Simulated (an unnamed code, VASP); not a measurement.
**Two plane-wave programs on Fe**

```
CELL_PARAMETERS angstrom
-1.44300 1.44300 1.44300
1.44300 -1.44300 1.44300
1.44300 1.44300 -1.44300
ATOMIC_POSITIONS crystal
Fe 0.00000 0.00000 0.00000
```

Alike in both runs: task single point; functional PBE; k mesh 11 × 11 × 11; occupations fermi-dirac, width 0.05 eV; collinear spin; fixed moment 1.5 μB.

```csv
,VASP,unnamed code
version,VASP 6.6.1,unnamed code
potentials or method,"VASP PAW PBE potentials, release 64 (Fe_sv)",unnamed-code PAW
plane-wave cutoff (eV),600,420
valence electrons in the cell,16,16
```

The unnamed code gave:

* net moment per atom (μB): 1.50
* size of the moment on the site where the two differ most (μB): 1.57

Task: Estimate VASP's values.

Result: net moment per atom (μB): 1.50; size of the moment on the site where the two differ most (μB): 1.55.

Site moments also hang on the region over which each program counts them.

Time and hardware:

|  | VASP | unnamed code |
| --- | --- | --- |
| wall time | not given | 0.78 s |
| run on | 1 core | 2 threads |
| processor | AMD EPYC 7R13 (Zen 3) | Arm Neoverse V2 |
| launch command | `mpirun -np 1 vasp_std > vasp.out` | `dft run input.yaml --threads 2 --pin off --max-ram 5632MiB --backend cpu --events-out ev --progress --plain --runs-dir out` |

Each time is that of a single run on a host shared with other jobs, which can slow it. A time includes anything else that the run computed. The unnamed code was a development build.
